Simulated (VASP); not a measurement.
# SnTe (Fm-3m) in VASP: a series of runs, part 2 of 2

VASP 6.6.1. Earlier steps stand in the parts before.

### Step 4. Relaxation of cell and atoms, PBE+D4

INCAR

```
SYSTEM = SnTe
ALGO = Normal
EDIFF = 1E-7
EDIFFG = -0.01
ENCUT = 500
GGA = PE
GGA_COMPAT = .False.
IBRION = 2
ISIF = 3
ISMEAR = 1
IVDW = 13
LASPH = .True.
LCHARG = .False.
LREAL = .False.
LWAVE = .False.
NELM = 120
NELMIN = 4
NSW = 60
PREC = Accurate
SIGMA = 0.01
```

KPOINTS

```
k-points
0
Gamma
  5 5 5
  0 0 0
```

POSCAR

```
SnTe
1.0
    0.0000000000      3.1508500000      3.1508500000
    3.1508500000      0.0000000000      3.1508500000
    3.1508500000      3.1508500000      0.0000000000
Sn Te
1 1
Direct
    0.0000000000      0.0000000000      0.0000000000
    0.5000000000      0.5000000000      0.5000000000
```

Potentials or basis: VASP PAW PBE potentials, release 64 (Sn_d, Te).

On the command line:

```sh
cat potpaw_PBE.64/Sn_d/POTCAR potpaw_PBE.64/Te/POTCAR > POTCAR
mpirun -np 1 vasp_std > vasp.out
```

OUTCAR:

```text
SYSTEM = SnTe
   EDIFF = 1E-7
   EDIFFG = -0.01
   ENCUT = 500
   GGA = PE
   IBRION = 2
   ISIF = 3
   ISMEAR = 1
   IVDW = 13
   LASPH = .True.
   LREAL = .False.
   NELM = 120
   NELMIN = 4
   NSW = 60
   PREC = Accurate

 ion  position               nearest neighbor table
   1  0.000  0.000  0.000-   2 3.15   2 3.15   2 3.15   2 3.15   2 3.15   2 3.15
   2  0.500  0.500  0.500-   1 3.15   1 3.15   1 3.15   1 3.15   1 3.15   1 3.15

  LATTYP: Found a face centered cubic cell.
 ALAT       =     6.3017000000

  Lattice vectors:

 A1 = (   0.0000000000,   3.1508500000,   3.1508500000)
 A2 = (   3.1508500000,   0.0000000000,   3.1508500000)
 A3 = (   3.1508500000,   3.1508500000,   0.0000000000)

Analysis of symmetry for initial positions (statically):
=====================================================================
 Subroutine PRICEL returns:
 Original cell was already a primitive cell.

 Routine SETGRP: Setting up the symmetry group for a
 face centered cubic supercell.

 Subroutine GETGRP returns: Found 48 space group operations
 (whereof 48 operations were pure point group operations)
 out of a pool of 48 trial point group operations.

The static configuration has the point symmetry O_h .

Analysis of symmetry for dynamics (positions and initial velocities):
=====================================================================
 Subroutine PRICEL returns:
 Original cell was already a primitive cell.

 Routine SETGRP: Setting up the symmetry group for a
 face centered cubic supercell.

 Subroutine GETGRP returns: Found 48 space group operations
 (whereof 48 operations were pure point group operations)
 out of a pool of 48 trial point group operations.

The dynamic configuration has the point symmetry O_h .

 Subroutine INISYM returns: Found 48 space group operations
 (whereof 48 operations are pure point group operations),
 and found     1 'primitive' translations

----------------------------------------------------------------------------------------

                                     Primitive cell

[... 108 lines left out ...]
 Methfessel and Paxton  Order N= 1 SIGMA  =   0.01
  energy-cutoff  :      500.00
  volume of cell :       62.56
 maximum number of plane-waves:      1639
   NGX = 17   NGY = 17   NGZ = 17

 number of electron      20.0000011 magnetization

 Free energy of the ion-electron system (eV)
  ---------------------------------------------------
  ext. energy  EPLUGINS =         0.00000000
  ---------------------------------------------------
  free energy    TOTEN  =        -7.54751956 eV

  energy without entropy =       -7.54751956  energy(sigma->0) =       -7.54751956

 E-fermi :   6.6929     XC(G=0):  -9.5008

 val. band max:        6.6139534925   @ k =  -0.2000   0.2000   0.0000
 cond. band min:       7.5326977496   @ k =   0.4000   0.0000   0.0000
 fundamental gap:      0.9187442571
 Fermi energy:         6.6929483986

 k-point     1 :       0.0000    0.0000    0.0000
  band No.  band energies     occupation
      1     -14.9596      2.00000
      2     -14.9596      2.00000
      3     -14.9531      2.00000
      4     -14.9531      2.00000
      5     -14.9531      2.00000
      6      -5.8537      2.00000
      7       2.2722      2.00000
      8       4.8069      2.00000
      9       4.8069      2.00000
     10       4.8069      2.00000
     11      10.3026      0.00000
     12      10.3026      0.00000
     13      10.3026      0.00000
     14      11.7032      0.00000
[... 139 lines left out ...]
      1     -14.9707      2.00000
      2     -14.9597      2.00000
      3     -14.9519      2.00000
      4     -14.9474      2.00000
      5     -14.9435      2.00000
      6      -4.3199      2.00000
      7      -0.5399      2.00000
      8       2.5296      2.00000
      9       2.6141      2.00000
     10       5.7184      2.00000
     11       8.1052      0.00000
     12      10.9164      0.00000
     13      11.3674      0.00000
     14      12.3778      0.00000

------------------------ aborting loop because EDIFF is reached ----------------------------------------

  DFT-D4 for vdW energy calculation

  Edisp (eV):   -0.88083

  FORCE on cell =-STRESS in cart. coord.  units (eV):
  Direction    XX          YY          ZZ          XY          YZ          ZX
  --------------------------------------------------------------------------------------
  -------------------------------------------------------------------------------------
  Total       0.00930     0.00930     0.00930     0.00000    -0.00000     0.00000
  in kB       0.23813     0.23813     0.23813     0.00000    -0.00000     0.00000
  external pressure =        0.24 kB  Pullay stress =        0.00 kB

 VOLUME and BASIS-vectors are now :
 -----------------------------------------------------------------------------
  energy-cutoff  :      500.00
  volume of cell :       62.56
      direct lattice vectors                 reciprocal lattice vectors
     0.000000000  3.150850000  3.150850000    -0.158687338  0.158687338  0.158687338
     3.150850000  0.000000000  3.150850000     0.158687338 -0.158687338  0.158687338
     3.150850000  3.150850000  0.000000000     0.158687338  0.158687338 -0.158687338

 POSITION                                       TOTAL-FORCE (eV/Angst)
 -----------------------------------------------------------------------------------
      0.00000      0.00000      0.00000         0.000000     -0.000000      0.000000
      3.15085      3.15085      3.15085         0.000000      0.000000     -0.000000
 -----------------------------------------------------------------------------------
    total drift:                                0.000000     -0.000000     -0.000000

  FREE ENERGIE OF THE ION-ELECTRON SYSTEM (eV)
  ---------------------------------------------------
  free  energy   TOTEN  =        -8.4283489658 eV

  energy  without entropy=       -8.4283489658  energy(sigma->0) =       -8.42834897

 reached required accuracy - stopping structural energy minimisation
```

CONTCAR:

```text
SnTe
   1.00000000000000
     0.0000000000000000    3.1508500000000002    3.1508500000000002
     3.1508500000000002    0.0000000000000000    3.1508500000000002
     3.1508500000000002    3.1508500000000002    0.0000000000000000
  Sn              Te
     1     1
Direct
     0.0000000000000000    0.0000000000000000    0.0000000000000000
     0.5000000000000000    0.5000000000000000    0.5000000000000000

  0.00000000E+00  0.00000000E+00  0.00000000E+00
  0.00000000E+00  0.00000000E+00  0.00000000E+00
```

Run time: 12 s. Hardware: 1 thread of Intel Xeon 6975P-C (Granite Rapids), shared host; peak memory 0.17 GiB.

What came out:

| Quantity | Value |
| --- | --- |
| Free energy | -8.4283 eV |
| Pressure after relaxing | 0.0 GPa |
| Dispersion energy per atom | -0.440 eV |

Final structure:
```cif
data_structure
_symmetry_space_group_name_H-M 'P 1'
_symmetry_Int_Tables_number 1
_cell_length_a 4.4560
_cell_length_b 4.4560
_cell_length_c 4.4560
_cell_angle_alpha 60.000
_cell_angle_beta 60.000
_cell_angle_gamma 60.000
_cell_volume 62.56
loop_
_atom_site_label
_atom_site_type_symbol
_atom_site_fract_x
_atom_site_fract_y
_atom_site_fract_z
_atom_site_occupancy
Sn1 Sn 0.00000 0.00000 0.00000 1
Te1 Te 0.50000 0.50000 0.50000 1
```

Caveat: the relaxation stopped at its first step, so nothing moved; this odd mesh misses L, so gap, dielectric constants and Born charges aren't listed; spin-orbit coupling is left out, which moves the levels of the heavy elements.

### Step 5. Relaxation of cell and atoms, PBEsol

INCAR

```
  ALGO = Normal
  EDIFF = 1E-7
  EDIFFG = -0.01
  ENCUT = 500
  GGA = PS
  GGA_COMPAT = False
  IBRION = 2
  ISIF = 3
  ISMEAR = 1
  LASPH = True
  LCHARG = False
  LREAL = False
  LWAVE = False
  NELM = 120
  NELMIN = 4
  NSW = 60
  PREC = Accurate
  SIGMA = 0.01
```

KPOINTS

```
k-points
0
Gamma
  5 5 5
```

POSCAR is that of step 4.

On the command line:

```sh
cat potpaw_PBE.64/Sn_d/POTCAR potpaw_PBE.64/Te/POTCAR > POTCAR
mpirun -np 1 vasp_std > vasp.out
```

Run time: 25 s. Hardware: 1 thread of Intel Xeon 6975P-C (Granite Rapids), shared host; peak memory 0.18 GiB.

It converged, with:

| Item | Value |
| --- | --- |
| Free energy | -8.3465 eV |
| Relaxed volume | 31.02 Å³/atom |
| Relaxed cell | a = 4.444 Å, b = 4.444 Å, c = 4.444 Å, α = 60.00°, β = 60.00°, γ = 60.00° |
| Space group after relaxing (to 0.1 Å) | Fm-3m (No. 225) |
| Energy gained by relaxing | 0.3 meV/atom |
| Ionic steps | 3 |
| Pressure after relaxing | 0.0 GPa |

Step by step:
```
step  energy change (eV)  largest force (eV/Å)  pressure (GPa)  volume (Å³)
   1              0.0000                0.0000           -0.38        62.56
   2             -0.0006                0.0000            0.10        61.90
   3             -0.0006                0.0000            0.01        62.04
```

Final structure:
```
CELL_PARAMETERS angstrom
0.00000 3.14203 3.14203
3.14203 0.00000 3.14203
3.14203 3.14203 0.00000
ATOMIC_POSITIONS crystal
Sn 0.00000 0.00000 0.00000
Te 0.50000 0.50000 0.50000
```

Levels at points of the mesh, in eV from the Fermi level:
```
           k point  band 6  band 7  band 8  band 9  band 10  band 11  band 12  band 13  band 14
(0.00, 0.00, 0.00)  -12.60   -4.40   -1.87   -1.87    -1.87     3.63     3.63     3.63     4.99
```

Caveat: this odd mesh misses L, so gap, dielectric constants and Born charges aren't listed; the PAW data sets were made with another functional, which shifts forces and pressure a little; spin-orbit coupling is left out, which moves the levels of the heavy elements.

### Step 6. Summary

```tsv
task	level	cell	pressure (GPa)
single point	PBE+D4	a = 4.456 Å, angles 60.0°, 2 atoms	0.0
single point	PBEsol	a = 4.443 Å, angles 60.0°, 2 atoms	0.0
relaxation of cell and atoms	PBE+D4	relaxed from a = 4.456 Å, angles 60.0°, 2 atoms	0.0
relaxation of cell and atoms	PBEsol	relaxed from a = 4.456 Å, angles 60.0°, 2 atoms	0.0
```

Alike in all rows: potentials or basis VASP PAW PBE potentials, release 64 (Sn_d, Te); no spin polarisation; k mesh 5 × 5 × 5; cutoff (eV) 500; smearing methfessel-paxton 0.01 eV.

Caveats: spin-orbit coupling is left out, which moves the levels of the heavy elements; the PAW data sets were made with another functional, which shifts forces and pressure a little (at least some runs); the relaxation stopped at its first step, so nothing moved (at least some runs).

Absolute energies hang on the potentials; compare differences alone.
